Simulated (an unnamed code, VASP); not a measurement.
# Two plane-wave programs on BN

The input POSCAR:

```
BN
1.0
    2.5857027429      0.0296959383     -0.0017409507
   -1.2671339346      2.1955324012     -0.0148547864
   -0.0028813314     -0.0300520414      4.2052761726
B N
2 2
Direct
    0.6863642198      0.3685090331      0.9630512400
    0.3507446086      0.6725902978      0.5140999182
    0.6624481397      0.3669945875      0.6425485207
    0.3004430318      0.5919060816      0.1303003210
```

The input INCAR.step1:

```
PREC = Accurate
ENCUT = 660
ISMEAR = 0
SIGMA = 0.05
LREAL = False
LASPH = True
NELM = 120
NBANDS = 16
GGA = PE
ALGO = Normal
EDIFF = 1E-5
LWAVE = True
LCHARG = False
GGA_COMPAT = False
```

INCAR.step2

```
PREC = Accurate
ENCUT = 660
EDIFF = 1E-6
ISMEAR = 0
SIGMA = 0.05
LREAL = False
LASPH = True
NELM = 120
ALGO = Normal
ISIF = 2
LWAVE = False
LCHARG = True
METAGGA = R2SCAN
LMIXTAU = True
LELF = True
LVHAR = True
NBANDS = 16
ISTART = 1
GGA_COMPAT = False
```

File KPOINTS:

```
Automatic mesh
0
Gamma
  12 12 6
```

Input for the unnamed code:

```yaml
crystal:
  lattice:
    - [2.5857027429, 0.0296959383, -0.0017409507]
    - [-1.2671339346, 2.1955324012, -0.0148547864]
    - [-0.0028813314, -0.0300520414, 4.2052761726]
  atoms:
    - { symbol: B, position: [0.6863642198, 0.3685090331, 0.96305124] }
    - { symbol: B, position: [0.3507446086, 0.6725902978, 0.5140999182] }
    - { symbol: "N", position: [0.6624481397, 0.3669945875, 0.6425485207] }
    - { symbol: "N", position: [0.3004430318, 0.5919060816, 0.130300321] }
basis:
  ecutwfc: 500
kpoints:
  mp_grid: { grid: [12, 12, 6] }
hamiltonian:
  xc: r2scan
scf:
  occupations: { method: gaussian, width: 0.05 }
output:
  forces: true
  stress: true
  eigenvalues: true
  write_density: true
  write_potential: true
  elf: true
  volumetric_format: npy
```

Change from the starting cell: all atoms moved at random (sigma 0.06 Å a component), cell strained at random (sigma 0.01).

Alike in both runs: task single point; functional r2SCAN; k mesh 12 × 12 × 6; occupations gaussian, width 0.05 eV; no spin polarisation.

|  | VASP | unnamed code |
| --- | --- | --- |
| version | VASP 6.6.1 | unnamed code |
| potentials or method | VASP PAW PBE potentials, release 64 (B, N) | scalar-relativistic, plane waves, PAW |
| plane-wave cutoff (eV) | 660 | 500 |
| valence electrons in the cell | 16 | 16 |

|  | VASP | unnamed code | unnamed code less VASP |
| --- | --- | --- | --- |
| gap on the k mesh at the Fermi level (eV) | 2.76 | 2.77 | +0.016 |
| least direct gap on the mesh (eV) | 6.08 | 6.08 | +0.007 |
| pressure (GPa) | 11.4 | 10.4 | -1.04 |
| traceless stress, the component that is largest in VASP (GPa) | 17.12 | 17.06 | -0.063 |
| rms of the force components (eV/Å) | 3.595 | 3.594 | -0.0011 |

VASP's potentials were made for PBE, not for r2SCAN. Atom by atom the forces differ by 0.013 eV/Å (rms over components).

Run times:

|  | unnamed code | VASP |
| --- | --- | --- |
| wall time | 8.1 s | not given |
| run on | 2 threads | 1 core |
| processor | Intel Xeon 6975P-C (Granite Rapids) | virtual AMD Turin |
| launch command | `dft run input.yaml --threads 2 --pin off --max-ram 5120MiB --backend cpu --events-out ev --progress --plain --runs-dir out` | `mpirun -np 1 vasp_std > vasp.out` |

Each run was timed once on a shared host, so it is rough. A run may also have computed things that aren't shown. The unnamed code was a development build. These times show the scale of the cost.
